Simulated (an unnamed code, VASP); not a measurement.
**Sn4Se3: VASP beside the unnamed code**

The input INCAR:

```
SYSTEM = Sn4Se3
ALGO     = Normal         ! electronic algorithm
EDIFF    = 1E-7           ! SCF threshold, eV
EDIFFG   = -0.08          ! ionic threshold
ENCUT    = 600            ! plane-wave cutoff, eV
GGA      = PE             ! functional
IBRION   = 2              ! ionic algorithm
ISIF     = 3              ! what is computed and relaxed
ISMEAR   = 0              ! smearing method
LASPH    = .True.         ! aspherical terms in the spheres
LCHARG   = .False.        ! write CHGCAR
LREAL    = .False.        ! projectors in reciprocal space
LWAVE    = .False.        ! write WAVECAR
NELM     = 60             ! most SCF steps
NSW      = 36             ! ionic steps
PREC     = Accurate       ! precision mode
SIGMA    = 0.2            ! smearing width, eV
```

Contents of KPOINTS:

```
k-points
0
Gamma
  3 3 3
  0 0 0
```

The input POSCAR:

```
Sn4Se3
1.0
    3.1573168500      1.8228777300      6.4364105500
   -3.1573168500      1.8228777300      6.4364105500
    0.0000000000     -3.6457554700      6.4364105500
Sn Se
4 3
Direct
    0.0000000000      0.0000000000      0.5000000000
    0.5000000000      0.0000000000      0.0000000000
    0.0000000000      0.5000000000      0.0000000000
    0.5000000000      0.5000000000      0.5000000000
    0.5000000000      0.5000000000      0.0000000000
    0.0000000000      0.5000000000      0.5000000000
    0.5000000000      0.0000000000      0.5000000000
```

Input for the unnamed code:

```yaml
crystal:
  lattice:
    - [3.15731685, 1.82287773, 6.43641055]
    - [-3.15731685, 1.82287773, 6.43641055]
    - [0.0, -3.64575547, 6.43641055]
  atoms:
    - { symbol: Sn, position: [0.0, 0.0, 0.5] }
    - { symbol: Sn, position: [0.5, 0.0, 0.0] }
    - { symbol: Sn, position: [0.0, 0.5, 0.0] }
    - { symbol: Sn, position: [0.5, 0.5, 0.5] }
    - { symbol: Se, position: [0.5, 0.5, 0.0] }
    - { symbol: Se, position: [0.0, 0.5, 0.5] }
    - { symbol: Se, position: [0.5, 0.0, 0.5] }
basis:
  ecutwfc: 420
kpoints:
  mp_grid: { grid: [3, 3, 3] }
hamiltonian:
  xc: pbe
scf:
  occupations: { method: gaussian, width: 0.2 }
  lower_state_search: "off"
output:
  forces: true
  stress: true
  eigenvalues: true
relax:
  adjacent_minimum: "off"
  f_tol: 0.08
  max_steps: 16
  cell: { stress_tol: 0.8 }
```

Alike in both runs: task relaxation of cell and atoms; functional PBE; k mesh 3 × 3 × 3; occupations gaussian, width 0.2 eV; no spin polarisation.

|  | VASP | unnamed code |
| --- | --- | --- |
| version | VASP 6.6.1 | unnamed code |
| potentials or method | VASP PAW PBE potentials, release 64 (Sn_d, Se) | scalar-relativistic, plane waves, PAW |
| plane-wave cutoff (eV) | 600 | 420 |
| valence electrons in the cell | 74 | 104 |

The unnamed code gave:

- gap on the k mesh at the Fermi level, each at its own relaxed structure (eV): none
- relaxed volume (Å³/atom): 29.84
- relaxed length of the cell vector where the two differ most in proportion (Å): 5.963

Question: Estimate VASP's values.

Answer: gap on the k mesh at the Fermi level, each at its own relaxed structure (eV): none; relaxed volume (Å³/atom): 27.33; relaxed length of the cell vector where the two differ most in proportion (Å): 6.379.

A gap of «none» marks a metal or a gap that the smearing closes. One of these differences is far larger than is usual between the two programs; its cause wasn't traced. VASP's potentials hold 74 valence electrons a cell and the unnamed code's 104, so a difference there can come from the potentials and not from the codes.

The k mesh is coarse, so the values compare programs but aren't converged.

How long it took:

|  | VASP | unnamed code |
| --- | --- | --- |
| wall time | not given | 246 s |
| run on | 1 core | 1 thread |
| processor | AMD EPYC 9R45 (Zen 5) | Intel Xeon at 2.5 GHz (Skylake/Cascade Lake) |
| launch command | `mpirun -np 1 vasp_std > vasp.out` | `dft run input.yaml --threads 1 --pin off --max-ram 2560MiB --backend cpu --events-out ev --progress --plain --runs-dir out` |

Each time is that of a single run on a host shared with other jobs, which can slow it. The unnamed code's time covers its whole relaxation, of 16 steps. The unnamed code was a development build. These times show the scale of the cost.
